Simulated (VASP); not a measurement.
# Zn (Fm-3m) in VASP: single point with PBE

Aim: the single point of Zn with PBE.

All numbers are computed with VASP 6.6.1; they aren't measurements. Logs are shortened: lines on timing, memory, paths and dates and some standing lists are left out, and cuts for length are marked.

## 1. The cell of the first run

The structure is cubic, space group Fm-3m (No. 225). Conventional cell: a = 3.929 Å, b = 3.929 Å, c = 3.929 Å, α = 90.00°, β = 90.00°, γ = 90.00°. Within 3.7 Å of Zn (site symmetry m-3m) lie 12 Zn at 2.78 Å.

This isn't the form of Zn at room conditions, which is hcp.

## 2. Single point, PBE

The input, INCAR:

```
SYSTEM = Zn
PREC     = Accurate       ! precision mode
ENCUT    = 500            ! plane-wave cutoff, eV
EDIFF    = 1E-6           ! SCF threshold, eV
ISMEAR   = 1              ! smearing method
SIGMA    = 0.1            ! smearing width, eV
LREAL    = .FALSE.        ! projectors in reciprocal space
LASPH    = .TRUE.         ! aspherical terms in the spheres
NELM     = 120            ! most SCF steps
ALGO     = Normal         ! electronic algorithm
ISIF     = 2              ! what is computed and relaxed
LWAVE    = .FALSE.        ! write WAVECAR
LCHARG   = .FALSE.        ! write CHGCAR
GGA      = PE             ! functional
NBANDS   = 12             ! bands
GGA_COMPAT= .FALSE.
```

The input, KPOINTS:

```
regular mesh
0
G
  18 18 18
  0 0 0
```

The input, POSCAR:

```
Zn
1.0
    0.0000000000      1.9647088928      1.9647088928
    1.9647088928      0.0000000000      1.9647088928
    1.9647088928      1.9647088928      0.0000000000
Zn
1
Direct
    0.0000000000      0.0000000000      0.0000000000
```

Potentials or basis: VASP PAW PBE potentials, release 64 (Zn).

On the command line:

```
> cat potpaw_PBE.64/Zn/POTCAR > POTCAR
> mpirun -np 1 vasp_std > vasp.out
```

OUTCAR:

```text
SYSTEM = Zn
   PREC = Accurate
   ENCUT = 500
   EDIFF = 1E-6
   ISMEAR = 1
   LREAL = .FALSE.
   LASPH = .TRUE.
   NELM = 120
   ISIF = 2
   GGA = PE

 ion  position               nearest neighbor table
   1  0.000  0.000  0.000-

  LATTYP: Found a face centered cubic cell.
 ALAT       =     3.9294177856

  Lattice vectors:

 A1 = (   0.0000000000,   1.9647088928,   1.9647088928)
 A2 = (   1.9647088928,   0.0000000000,   1.9647088928)
 A3 = (   1.9647088928,   1.9647088928,   0.0000000000)

Analysis of symmetry for initial positions (statically):
=====================================================================
 Subroutine PRICEL returns:
 Original cell was already a primitive cell.

 Routine SETGRP: Setting up the symmetry group for a
 face centered cubic supercell.

 Subroutine GETGRP returns: Found 48 space group operations
 (whereof 48 operations were pure point group operations)
 out of a pool of 48 trial point group operations.

The static configuration has the point symmetry O_h .

Analysis of symmetry for dynamics (positions and initial velocities):
=====================================================================
 Subroutine PRICEL returns:
 Original cell was already a primitive cell.

 Routine SETGRP: Setting up the symmetry group for a
 face centered cubic supercell.

 Subroutine GETGRP returns: Found 48 space group operations
 (whereof 48 operations were pure point group operations)
 out of a pool of 48 trial point group operations.

The dynamic configuration has the point symmetry O_h .

 Subroutine INISYM returns: Found 48 space group operations
 (whereof 48 operations are pure point group operations),
 and found     1 'primitive' translations

----------------------------------------------------------------------------------------

                                     Primitive cell

  volume of cell :      15.1679

  direct lattice vectors                    reciprocal lattice vectors
     0.000000000  1.964708893  1.964708893    -0.254490628  0.254490628  0.254490628
     1.964708893  0.000000000  1.964708893     0.254490628 -0.254490628  0.254490628
     1.964708893  1.964708893  0.000000000     0.254490628  0.254490628 -0.254490628

  length of vectors
     2.778517962  2.778517962  2.778517962     0.440790698  0.440790698  0.440790698

  position of ions in fractional coordinates (direct lattice)
     0.000000000  0.000000000  0.000000000

  ion indices of the primitive-cell ions
   primitive index   ion index
                 1           1

----------------------------------------------------------------------------------------

 KPOINTS: regular mesh

Automatic generation of k-mesh.
 Grid dimensions read from file:
 generate k-points for:   18   18   18

 Generating k-lattice:

  Cartesian coordinates                     Fractional coordinates (reciprocal lattice)
    -0.014138368  0.014138368  0.014138368     0.055555556  0.000000000  0.000000000
     0.014138368 -0.014138368  0.014138368     0.000000000  0.055555556  0.000000000
     0.014138368  0.014138368 -0.014138368     0.000000000  0.000000000  0.055555556

  Length of vectors
     0.024488372  0.024488372  0.024488372

  Shift w.r.t. Gamma in fractional coordinates (k-lattice)
     0.000000000  0.000000000  0.000000000

 Subroutine IBZKPT returns following result:
 ===========================================

 Found    195 irreducible k-points:

 Following reciprocal coordinates:
            Coordinates               Weight
  0.000000  0.000000  0.000000      1.000000
  0.055556  0.000000  0.000000      8.000000
  0.111111  0.000000  0.000000      8.000000
  0.166667  0.000000  0.000000      8.000000
  0.222222  0.000000  0.000000      8.000000
  0.277778  0.000000  0.000000      8.000000
[... 16 lines left out ...]
 -0.277778  0.055556  0.000000     24.000000
 -0.222222  0.055556  0.000000     24.000000
 [... further k-points ...]
   k-points           NKPTS =    195   k-points in BZ     NKDIM =    195   number of bands    NBANDS=     12
   number of dos      NEDOS =    301   number of ions     NIONS =      1
   total plane-waves  NPLWV =   8000
   dimension x,y,z NGX =    20 NGY =   20 NGZ =   20
   dimension x,y,z NGXF=    40 NGYF=   40 NGZF=   40
   ions per type =               1
   NGX,Y,Z   is equivalent  to a cutoff of  11.97, 11.97, 11.97 a.u.
   NGXF,Y,Z  is equivalent  to a cutoff of  23.93, 23.93, 23.93 a.u.
 SYSTEM =  Zn
   PREC   = accura    normal or accurate (medium, high low for compatibility)
   ISTART =      0    job   : 0-new  1-cont  2-samecut
   ICHARG =      2    charge: 1-file 2-atom 10-const
   ISPIN  =      1    spin polarized calculation?
   LNONCOLLINEAR =      F non collinear calculations
   LSORBIT =      F    spin-orbit coupling
   LASPH  =      T    aspherical Exc in radial PAW
   ENCUT  =  500.0 eV  36.75 Ry    6.06 a.u.   5.07  5.07  5.07*2*pi/ulx,y,z
   NELM   =    120;   NELMIN=  2; NELMDL= -5     # of ELM steps
   EDIFF  = 0.1E-05   stopping-criterion for ELM
   LREAL  =      F    real-space projection
   EDIFFG = 0.1E-04   stopping-criterion for IOM
   NSW    =      0    number of steps for IOM
   IBRION =     -1    ionic relax: 0-MD 1-quasi-New 2-CG
   NFREE  =      0    steps in history (QN), initial steepest desc. (CG)
   ISIF   =      2    stress and relaxation
   ISYM   =      2    0-nonsym 1-usesym 2-fastsym
   POTIM  = 0.5000    time-step for ionic-motion
   TEBEG  =    0.0;   TEEND  =   0.0 temperature during run
   PSTRESS=    0.0 pullay stress
   NELECT =      12.0000    total number of electrons
   NUPDOWN=      -1.0000    fix difference up-down
   EMIN   =  10.00;   EMAX   =-10.00  energy-range for DOS
   EFERMI =   0.00;   METHOD = LEGACY
   ISMEAR =     1;   SIGMA  =   0.10  broadening in eV -4-tet -1-fermi 0-gaus
   EFERMI_NEDOS =   21; number of points for ismear=-14 and -15
   IALGO  =     38    algorithm
   IMIX   =      4    mixing-type and parameters
     AMIX     =   0.40;   BMIX     =  1.00
     AMIX_MAG =   1.60;   BMIX_MAG =  1.00
  volume/ion in A,a.u.               =      15.17       102.36
  Fermi-wavevector in a.u.,A,eV,Ry     =   1.514120  2.861272 31.192175  2.292560
  Thomas-Fermi vector in A             =   2.623820
   LORBIT       =      0    0 simple, 1 ext, 2 COOP (PROOUT), +10 PAW based schemes
   GGA     = PE    functional components
   LHFCALC =     F    Hartree Fock is set to
   AEXX    =    0.0000 exact exchange contribution
   IVDW    =     0    specifies the selected vdW correction
   LEPSILON=     F    determine dielectric tensor
   LRPA    =     F    only Hartree local field effects (RPA)
 non-spin polarized calculation
 Methfessel and Paxton  Order N= 1 SIGMA  =   0.10
  energy-cutoff  :      500.00
  volume of cell :       15.17
 maximum number of plane-waves:       397
   NGX = 11   NGY = 11   NGZ = 11

 number of electron      11.9999991 magnetization

 Free energy of the ion-electron system (eV)
  ---------------------------------------------------
  ext. energy  EPLUGINS =         0.00000000
  ---------------------------------------------------
  free energy    TOTEN  =        -1.08471632 eV

  energy without entropy =       -1.08521329  energy(sigma->0) =       -1.08488198

 E-fermi :   3.0252     XC(G=0): -11.5774

 val. band max:        2.9916558373   @ k =  -0.3889   0.4444   0.0556
 cond. band min:       3.0827468181   @ k =  -0.3333   0.3333   0.1667
 fundamental gap:      0.0910909808
 Fermi energy:         3.0252155056

 k-point     1 :       0.0000    0.0000    0.0000
  band No.  band energies     occupation
      1      -7.2706      2.00000
      2      -4.5366      2.00000
      3      -4.5366      2.00000
      4      -4.5366      2.00000
      5      -4.1570      2.00000
      6      -4.1570      2.00000
      7      21.3561      0.00000
      8      21.3561      0.00000
      9      21.3561      0.00000
     10      21.9777      0.00000
     11      24.1333      0.00000
     12      24.1333      0.00000

 k-point     2 :       0.0556    0.0000    0.0000
  band No.  band energies     occupation
      1      -7.1773      2.00000
      2      -4.5444      2.00000
      3      -4.5258      2.00000
      4      -4.5258      2.00000
      5      -4.1601      2.00000
      6      -4.1601      2.00000
      7      19.6180      0.00000
      8      21.0429      0.00000
      9      21.0429      0.00000
     10      21.7873      0.00000
     11      24.6045      0.00000
     12      24.6045      0.00000

 k-point     3 :       0.1111    0.0000    0.0000
  band No.  band energies     occupation
      1      -6.9015      2.00000
      2      -4.5622      2.00000
      3      -4.4980      2.00000
      4      -4.4980      2.00000
      5      -4.1658      2.00000
      6      -4.1658      2.00000
      7      16.9103      0.00000
      8      20.4324      0.00000
      9      20.4324      0.00000
     10      21.6771      0.00000
     11      25.6826      0.00000
     12      25.6826      0.00000

 k-point     4 :       0.1667    0.0000    0.0000
  band No.  band energies     occupation
      1      -6.4611      2.00000
      2      -4.5683      2.00000
      3      -4.4674      2.00000
      4      -4.4674      2.00000
      5      -4.1618      2.00000
      6      -4.1618      2.00000
      7      14.2180      0.00000
      8      19.8264      0.00000
      9      19.8264      0.00000
     10      21.5241      0.00000
     11      26.7216      0.00000
     12      26.7866      0.00000

 k-point     5 :       0.2222    0.0000    0.0000
  band No.  band energies     occupation
      1      -5.9174      2.00000
      2      -4.4954      2.00000
      3      -4.4541      2.00000
      4      -4.4541      2.00000
      5      -4.1312      2.00000
      6      -4.1312      2.00000
      7      11.6375      0.00000
      8      19.3133      0.00000
      9      19.3133      0.00000
     10      21.3298      0.00000
     11      25.5828      0.00000
     12      25.5828      0.00000
[... 228 lines left out ...]
      1      -5.2300      2.00000
      2      -4.5315      2.00000
      3      -4.5096      2.00000
      4      -3.9484      2.00000
      5      -3.9431      2.00000
      6      -1.6252      2.00000
      7       4.2148     -0.00000
      8      16.7696      0.00000
      9      18.6762      0.00000
     10      20.3137      0.00000
     11      22.3858      0.00000
     12      23.6689      0.00000

 k-point    22 :      -0.3333    0.0556    0.0000
  band No.  band energies     occupation
      1      -5.2367      2.00000
      2      -4.5060      2.00000
      3      -4.4861      2.00000
      4      -4.0199      2.00000
      5      -4.0149      2.00000
      6      -2.8376      2.00000
      7       6.2644      0.00000
      8      16.7021      0.00000
      9      19.2788      0.00000
     10      20.8287      0.00000
     11      22.5972      0.00000
     12      23.8581      0.00000

 k-point    23 :      -0.2778    0.0556    0.0000
  band No.  band energies     occupation
      1      -5.3303      2.00000
      2      -4.4820      2.00000
      3      -4.4586      2.00000
      4      -4.1791      2.00000
      5      -4.0952      2.00000
      6      -3.7053      2.00000
      7       8.4933      0.00000
      8      16.8033      0.00000
      9      19.8877      0.00000
     10      21.3722      0.00000
     11      23.1472      0.00000
     12      24.1725      0.00000

 k-point    24 :      -0.2222    0.0556    0.0000
  band No.  band energies     occupation
      1      -5.6737      2.00000
      2      -4.5139      2.00000
      3      -4.4397      2.00000
      4      -4.4136      2.00000
      5      -4.1646      2.00000
      6      -4.0097      2.00000
      7      10.8818      0.00000
      8      17.0698      0.00000
      9      20.4680      0.00000
     10      21.8398      0.00000
     11      24.0450      0.00000
     12      24.6630      0.00000

 [... further k-points ...]

------------------------ aborting loop because EDIFF is reached ----------------------------------------

  FORCE on cell =-STRESS in cart. coord.  units (eV):
  Direction    XX          YY          ZZ          XY          YZ          ZX
  --------------------------------------------------------------------------------------
  -------------------------------------------------------------------------------------
  Total        0.0335138      0.0335138      0.0335138     -0.0000000      0.0000000      0.0000000
  in kB        3.5400531      3.5400531      3.5400531     -0.0000000      0.0000000      0.0000000
  external PRESSURE =       3.5400531 kB  Pullay stress =       0.0000000 kB

 VOLUME and BASIS-vectors are now :
 -----------------------------------------------------------------------------
  energy-cutoff  :      500.00
  volume of cell :       15.17
      direct lattice vectors                 reciprocal lattice vectors
     0.000000000  1.964708893  1.964708893    -0.254490628  0.254490628  0.254490628
     1.964708893  0.000000000  1.964708893     0.254490628 -0.254490628  0.254490628
     1.964708893  1.964708893  0.000000000     0.254490628  0.254490628 -0.254490628

 POSITION                                       TOTAL-FORCE (eV/Angst)
 -----------------------------------------------------------------------------------
      0.00000      0.00000      0.00000         0.000000      0.000000     -0.000000
 -----------------------------------------------------------------------------------
    total drift:                                0.000000      0.000000      0.000000

  FREE ENERGIE OF THE ION-ELECTRON SYSTEM (eV)
  ---------------------------------------------------
  free  energy   TOTEN  =        -1.0847163167 eV

  energy  without entropy=       -1.0852132923  energy(sigma->0) =       -1.08488198
```

Wall time 18 s (1 thread of Intel Xeon 8481C, shared host); peak memory 0.14 GiB.

What came out:

| Quantity | Value |
| --- | --- |
| Free energy | -1.0847 eV |
| Pressure | 0.4 GPa |
| Band gap on the k mesh | zero (bands 6 and 7 overlap by 3.02 eV) |

The gap in the log of VASP goes by the Fermi energy; the results here count the filled bands.